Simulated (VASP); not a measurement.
# SiO2 (Ibam) in VASP: notebook

Aim: see how the results for SiO2 move with the level of theory and the settings. Levels: PBE0, HSE06. Tasks: single point.

Program: VASP 6.6.1. These are calculated values, not measurements. Logs are shortened: lines on timing, memory, paths and dates and some standing lists are left out, and cuts for length are marked.

## 1. The cell of the first run

The typed cell holds 6 atoms: a = 4.611 Å, b = 4.611 Å, c = 4.611 Å, α = 105.04°, β = 104.95°, γ = 118.86°.

## 2. Single point, PBE0

Input file POSCAR:

```
SiO2
1.0
   -2.8058995024      2.8087755226      2.3452081679
    2.8058995024     -2.8087755226      2.3452081679
    2.8058995024      2.8087755226     -2.3452081679
Si O
2 4
Direct
    0.2500000000      0.2500000000      0.0000000000
    0.7500000000      0.7500000000      0.0000000000
    0.1473070228      0.8524439467      0.9997509695
    0.6473070228      0.6475560533      0.2948630761
    0.3526929772      0.3524439467      0.7051369239
    0.8526929772      0.1475560533      0.0002490305
```

Input file INCAR.step1:

```
SYSTEM = SiO2
PREC     = Accurate       ! precision mode
ENCUT    = 520            ! plane-wave cutoff, eV
EDIFF    = 1E-5           ! SCF threshold, eV
ISMEAR   = 0              ! smearing method
SIGMA    = 0.01           ! smearing width, eV
LREAL    = .FALSE.        ! projectors in reciprocal space
LASPH    = .TRUE.         ! aspherical terms in the spheres
NELM     = 120            ! most SCF steps
ALGO     = Normal         ! electronic algorithm
ISIF     = 2              ! what is computed and relaxed
LWAVE    = .TRUE.         ! write WAVECAR
GGA      = PE             ! functional
NBANDS   = 25             ! bands
GGA_COMPAT= .FALSE.
```

Input file INCAR.step2:

```
SYSTEM = SiO2
PREC     = Accurate       ! precision mode
ENCUT    = 520            ! plane-wave cutoff, eV
EDIFF    = 1E-6           ! SCF threshold, eV
ISMEAR   = 0              ! smearing method
SIGMA    = 0.01           ! smearing width, eV
LREAL    = .FALSE.        ! projectors in reciprocal space
LASPH    = .TRUE.         ! aspherical terms in the spheres
NELM     = 120            ! most SCF steps
ALGO     = Normal         ! electronic algorithm
ISIF     = 2              ! what is computed and relaxed
LWAVE    = .FALSE.        ! write WAVECAR
LCHARG   = .TRUE.         ! write CHGCAR
GGA      = PE             ! functional
LHFCALC  = .TRUE.         ! exact exchange
AEXX     = 0.25           ! exact-exchange fraction
PRECFOCK = Normal       
LELF     = .TRUE.         ! ELF
LVHAR    = .TRUE.       
ISTART   = 1            
NBANDS   = 25             ! bands
GGA_COMPAT= .FALSE.
```

Input file KPOINTS:

```
regular mesh
0
G
  4 4 4
  0 0 0
```

Potentials or basis: VASP PAW PBE potentials, release 64 (Si, O).

Run with:

```sh
$ cat potpaw_PBE.64/Si/POTCAR potpaw_PBE.64/O/POTCAR > POTCAR
$ cp INCAR.step1 INCAR
$ mpirun -np 1 vasp_std > vasp.out
$ cp INCAR.step2 INCAR
$ mpirun -np 1 vasp_std > vasp.out
```

OUTCAR:

```text
SYSTEM = SiO2
   PREC = Accurate
   ENCUT = 520
   EDIFF = 1E-6
   ISMEAR = 0
   LREAL = .FALSE.
   LASPH = .TRUE.
   NELM = 120
   ISIF = 2
   GGA = PE
   LHFCALC = .TRUE.
   AEXX = 0.25
   PRECFOCK = Normal
   ISTART = 1

 ion  position               nearest neighbor table
   1  0.250  0.250  0.000-   6 1.66   5 1.66   3 1.66   4 1.66   2 2.35   2 2.35
   2  0.750  0.750  0.000-   3 1.66   4 1.66   5 1.66   6 1.66   1 2.35   1 2.35
   3  0.147  0.852  1.000-   2 1.66   1 1.66
   4  0.647  0.648  0.295-   2 1.66   1 1.66
   5  0.353  0.352  0.705-   1 1.66   2 1.66
   6  0.853  0.148  0.000-   1 1.66   2 1.66

  LATTYP: Found a body centered orthorhombic cell.
 ALAT       =     4.6904163358
 B/A-ratio  =     1.1964394209
 C/A-ratio  =     1.1976657599

  Lattice vectors:

 A1 = (   2.8058995024,  -2.8087755226,   2.3452081679)
 A2 = (  -2.8058995024,  -2.8087755226,  -2.3452081679)
 A3 = (   2.8058995024,   2.8087755226,  -2.3452081679)

Analysis of symmetry for initial positions (statically):
=====================================================================
 Subroutine PRICEL returns:
 Original cell was already a primitive cell.

 Routine SETGRP: Setting up the symmetry group for a
 body centered orthorhombic supercell.

 Subroutine GETGRP returns: Found  8 space group operations
 (whereof  4 operations were pure point group operations)
 out of a pool of  8 trial point group operations.

The static configuration has the point symmetry C_2h.
 The point group associated with its full space group is D_2h.

Analysis of symmetry for dynamics (positions and initial velocities):
=====================================================================
 Subroutine PRICEL returns:
 Original cell was already a primitive cell.

 Routine SETGRP: Setting up the symmetry group for a
 body centered orthorhombic supercell.

 Subroutine GETGRP returns: Found  8 space group operations
 (whereof  4 operations were pure point group operations)
 out of a pool of  8 trial point group operations.

The dynamic configuration has the point symmetry C_2h.
 The point group associated with its full space group is D_2h.

 Subroutine INISYM returns: Found  8 space group operations
 (whereof  4 operations are pure point group operations),
 and found     1 'primitive' translations

----------------------------------------------------------------------------------------

                                     Primitive cell

  volume of cell :      73.9317

  direct lattice vectors                    reciprocal lattice vectors
    -2.805899502  2.808775523  2.345208168     0.000000000  0.178013514  0.213200690
     2.805899502 -2.808775523  2.345208168     0.178195976  0.000000000  0.213200690
     2.805899502  2.808775523 -2.345208168     0.178195976  0.178013514  0.000000000

  length of vectors
     4.611105432  4.611105432  4.611105432     0.277746909  0.277863888  0.251878179

  position of ions in fractional coordinates (direct lattice)
     0.250000000  0.250000000  0.000000000
     0.750000000  0.750000000  0.000000000
     0.147307023  0.852443947  0.999750969
     0.647307023  0.647556053  0.294863076
     0.352692977  0.352443947  0.705136924
     0.852692977  0.147556053  0.000249031

  ion indices of the primitive-cell ions
   primitive index   ion index
                 1           1
                 2           2
                 3           3
                 4           4
                 5           5
                 6           6

----------------------------------------------------------------------------------------

 KPOINTS: regular mesh

Automatic generation of k-mesh.
 Grid dimensions read from file:
 generate k-points for:    4    4    4

 Generating k-lattice:

  Cartesian coordinates                     Fractional coordinates (reciprocal lattice)
     0.000000000  0.044503378  0.053300173     0.250000000  0.000000000  0.000000000
     0.044548994  0.000000000  0.053300173     0.000000000  0.250000000 -0.000000000
     0.044548994  0.044503378  0.000000000     0.000000000 -0.000000000  0.250000000

  Length of vectors
     0.069436727  0.069465972  0.062969545

  Shift w.r.t. Gamma in fractional coordinates (k-lattice)
     0.000000000  0.000000000  0.000000000

 Subroutine IBZKPT returns following result:
 ===========================================

 Found     18 irreducible k-points:

 Following reciprocal coordinates:
            Coordinates               Weight
  0.000000  0.000000  0.000000      1.000000
  0.250000  0.000000 -0.000000      4.000000
  0.500000  0.000000 -0.000000      2.000000
  0.000000  0.250000 -0.000000      4.000000
  0.250000  0.250000 -0.000000      8.000000
  0.500000  0.250000 -0.000000      8.000000
[... 10 lines left out ...]
 -0.250000 -0.250000  0.250000      2.000000
  0.500000  0.500000  0.500000      1.000000
   k-points           NKPTS =     18   k-points in BZ     NKDIM =     64   number of bands    NBANDS=     25
   number of dos      NEDOS =    301   number of ions     NIONS =      6
   total plane-waves  NPLWV =  46656
   dimension x,y,z NGX =    36 NGY =   36 NGZ =   36
   dimension x,y,z NGXF=    72 NGYF=   72 NGZF=   72
   ions per type =               2   4
   NGX,Y,Z   is equivalent  to a cutoff of  12.98, 12.98, 12.98 a.u.
   NGXF,Y,Z  is equivalent  to a cutoff of  25.96, 25.96, 25.96 a.u.
 SYSTEM =  SiO2
   PREC   = accura    normal or accurate (medium, high low for compatibility)
   ISTART =      1    job   : 0-new  1-cont  2-samecut
   ICHARG =      0    charge: 1-file 2-atom 10-const
   ISPIN  =      1    spin polarized calculation?
   LNONCOLLINEAR =      F non collinear calculations
   LSORBIT =      F    spin-orbit coupling
   LASPH  =      T    aspherical Exc in radial PAW
   ENCUT  =  520.0 eV  38.22 Ry    6.18 a.u.   8.57  8.57  8.57*2*pi/ulx,y,z
   NELM   =    120;   NELMIN=  2; NELMDL=  0     # of ELM steps
   EDIFF  = 0.1E-05   stopping-criterion for ELM
   LREAL  =      F    real-space projection
   EDIFFG = 0.1E-04   stopping-criterion for IOM
   NSW    =      0    number of steps for IOM
   IBRION =     -1    ionic relax: 0-MD 1-quasi-New 2-CG
   NFREE  =      0    steps in history (QN), initial steepest desc. (CG)
   ISIF   =      2    stress and relaxation
   ISYM   =      3    0-nonsym 1-usesym 2-fastsym
   POTIM  = 0.5000    time-step for ionic-motion
   TEBEG  =    0.0;   TEEND  =   0.0 temperature during run
   PSTRESS=    0.0 pullay stress
   NELECT =      32.0000    total number of electrons
   NUPDOWN=      -1.0000    fix difference up-down
   EMIN   =  10.00;   EMAX   =-10.00  energy-range for DOS
   EFERMI =   0.00;   METHOD = LEGACY
   ISMEAR =     0;   SIGMA  =   0.01  broadening in eV -4-tet -1-fermi 0-gaus
   EFERMI_NEDOS =   21; number of points for ismear=-14 and -15
   IALGO  =     38    algorithm
   IMIX   =      1    mixing-type and parameters
     AMIX     =   0.40;   BMIX     =  1.00
     AMIX_MAG =   1.60;   BMIX_MAG =  1.00
  volume/ion in A,a.u.               =      12.32        83.15
  Fermi-wavevector in a.u.,A,eV,Ry     =   1.238363  2.340167 20.865119  1.533543
  Thomas-Fermi vector in A             =   2.372892
   LORBIT       =      0    0 simple, 1 ext, 2 COOP (PROOUT), +10 PAW based schemes
   GGA     = PE    functional components
   LHFCALC =     T    Hartree Fock is set to
   PRECFOCK=normal    Normal, Fast or Accurate (Low or Medium for compatibility)
   ENCUT4O =  -1.0   cutoff for four orbital integrals eV
   NKREDX  =     1    reduce k-point grid by
   NKREDY  =     1    reduce k-point grid by
   NKREDZ  =     1    reduce k-point grid by
   AEXX    =    0.2500 exact exchange contribution
   HFSCREEN=    0.0000 screening length (either q_TF or 0.3 A-1)
   HFSCREENC=   0.0000 screening length for correlation (either q_TF or 0.3 A-1)
   ENCUTFOCK=  -1.0 apply spherical cutoff to Coloumb kernel
   IVDW    =     0    specifies the selected vdW correction
   LEPSILON=     F    determine dielectric tensor
   LRPA    =     F    only Hartree local field effects (RPA)
 non-spin polarized calculation
 Gauss-broadening in eV      SIGMA  =   0.01
  energy-cutoff  :      520.00
  volume of cell :       73.93
 maximum number of plane-waves:      2008
 NGX is ok and might be reduce to    36

 number of electron      32.0000000 magnetization

 Free energy of the ion-electron system (eV)
  ---------------------------------------------------
  ext. energy  EPLUGINS =         0.00000000
  ---------------------------------------------------
  free energy    TOTEN  =       -58.77152919 eV

  energy without entropy =      -58.77152919  energy(sigma->0) =      -58.77152919

 E-fermi :  -0.1418     XC(G=0):  -7.3233

 val. band max:       -0.2714069802   @ k =   0.5000   0.5000   0.5000
 cond. band min:       7.3286618418   @ k =   0.0000   0.0000   0.0000
 fundamental gap:      7.6000688221
 Fermi energy:        -0.1418186807

 k-point     1 :       0.0000    0.0000    0.0000
  band No.  band energies     occupation
      1     -22.0922      2.00000
      2     -20.2100      2.00000
      3     -18.8498      2.00000
      4     -18.8484      2.00000
      5      -7.4353      2.00000
      6      -6.0046      2.00000
[... 17 lines left out ...]
     24      14.7514      0.00000
     25      14.7972      0.00000

 k-point     2 :       0.2500    0.0000   -0.0000
  band No.  band energies     occupation
      1     -21.8154      2.00000
      2     -20.4697      2.00000
      3     -18.9313      2.00000
      4     -18.9223      2.00000
      5      -7.3599      2.00000
      6      -5.9066      2.00000
[... 17 lines left out ...]
     24      14.7292      0.00000
     25      14.9270      0.00000
[... 418 lines left out ...]
     24      14.0021      0.00000
     25      15.5847      0.00000

 k-point    18 :       0.5000    0.5000    0.5000
  band No.  band energies     occupation
      1     -21.5875      2.00000
      2     -20.3417      2.00000
      3     -19.1843      2.00000
      4     -19.1841      2.00000
      5      -8.3869      2.00000
      6      -5.6077      2.00000
[... 17 lines left out ...]
     24      14.5756      0.00000
     25      15.8880      0.00000

------------------------ aborting loop because EDIFF is reached ----------------------------------------

  FORCE on cell =-STRESS in cart. coord.  units (eV):
  Direction    XX          YY          ZZ          XY          YZ          ZX
  --------------------------------------------------------------------------------------
  -------------------------------------------------------------------------------------
  Total        0.3517159      0.3528251      0.3686544      0.0000000      0.0000000      0.0000000
  in kB        7.6220541      7.6460919      7.9891290      0.0000000      0.0000000      0.0000000
  external PRESSURE =       7.7524250 kB  Pullay stress =       0.0000000 kB

 VOLUME and BASIS-vectors are now :
 -----------------------------------------------------------------------------
  energy-cutoff  :      520.00
  volume of cell :       73.93
      direct lattice vectors                 reciprocal lattice vectors
    -2.805899502  2.808775523  2.345208168     0.000000000  0.178013514  0.213200690
     2.805899502 -2.808775523  2.345208168     0.178195976  0.000000000  0.213200690
     2.805899502  2.808775523 -2.345208168     0.178195976  0.178013514  0.000000000

 POSITION                                       TOTAL-FORCE (eV/Angst)
 -----------------------------------------------------------------------------------
      0.00000      0.00000      1.17260        -0.000000     -0.000000     -0.000000
      0.00000      0.00000      3.51781        -0.000000      0.000000     -0.000000
      4.78374      0.82750      0.00000         0.154833     -0.153870     -0.000000
      0.82805      0.82750      2.34521        -0.154833     -0.153870      0.000000
      1.97784      1.98127      0.00000         0.154833      0.153870     -0.000000
     -1.97784      1.98127      2.34521        -0.154833      0.153870      0.000000
 -----------------------------------------------------------------------------------
    total drift:                                0.000000     -0.000000      0.000000

  FREE ENERGIE OF THE ION-ELECTRON SYSTEM (eV)
  ---------------------------------------------------
  free  energy   TOTEN  =       -58.7715291930 eV

  energy  without entropy=      -58.7715291930  energy(sigma->0) =      -58.77152919
```

Run time: 1.5 h. Hardware: 1 thread of Intel Xeon Platinum 8259CL at 2.50GHz (Skylake/Cascade Lake), shared host; peak memory 0.25 GiB.

What came out:

```yaml
Free_energy: -58.7715 eV
Pressure: 0.8 GPa
Largest_force: 0.218 eV/Å
Band_gap_on_the_k_mesh: 7.60 eV (least direct gap 8.14 eV)
```

Forces on the atoms (eV/Å):
```
Si   0.000  0.000  0.000
Si   0.000  0.000  0.000
O    0.155 -0.154  0.000
O   -0.155 -0.154  0.000
O    0.155  0.154  0.000
O   -0.155  0.154  0.000
```

Caveat: the k points lie up to 0.44 Å⁻¹ apart; the PAW data sets were made with another functional, which shifts forces and pressure a little.

(Part 1 of 2 ends here.)
